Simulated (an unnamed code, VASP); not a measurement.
Hg: VASP beside the unnamed code

```
Hg
1.0
     2.33027   -2.04303   -0.06441
     2.33027    2.04303   -0.06441
    -0.45141    0.00000    3.06724
Hg
1
Cartesian
  2.1046 0.0000 1.4692
```

Alike in both runs: functional PBE; k mesh 14 × 14 × 14; occupations gaussian, width 0.1 eV; no spin polarisation.

The unnamed code relaxed the structure, and its values are those at the end. VASP's run is a single point on that final structure, the one shown.

```csv
,VASP,unnamed code
version,VASP 6.6.1,unnamed code
potentials or method,"VASP PAW PBE potentials, release 64 (Hg)","scalar-relativistic, plane waves, PAW"
plane-wave cutoff (eV),520,420
valence electrons in the cell,12,20
```

|  | VASP | unnamed code | unnamed code less VASP |
| --- | --- | --- | --- |
| gap on the k mesh at the Fermi level (eV) | none | none | - |
| pressure (GPa) | 0.2 | 0.0 | -0.22 |

A gap of «none» marks a metal or a gap that the smearing closes. With one functional, cell and mesh, what is left measures potentials, basis and numerics. VASP's potentials hold 12 valence electrons a cell and the unnamed code's 20, so a difference there can come from the potentials and not from the codes.

Spin-orbit coupling is off throughout.

Cost of the runs:

|  | VASP | unnamed code |
| --- | --- | --- |
| wall time | not given | 194 s |
| run on | 1 core | 1 thread |
| processor | AMD EPYC 7R43 (Zen 3) | not recorded |
| launch command | `mpirun -np 1 vasp_std > vasp.out` | `dft run input.yaml --threads 1 --pin off --max-ram 1331MiB --backend cpu --events-out ev --progress --plain --runs-dir out` |

Each time is that of a single run on a host shared with other jobs, which can slow it. The unnamed code's time covers its whole relaxation, of 13 steps. The unnamed code was a development build. These times show the scale of the cost.
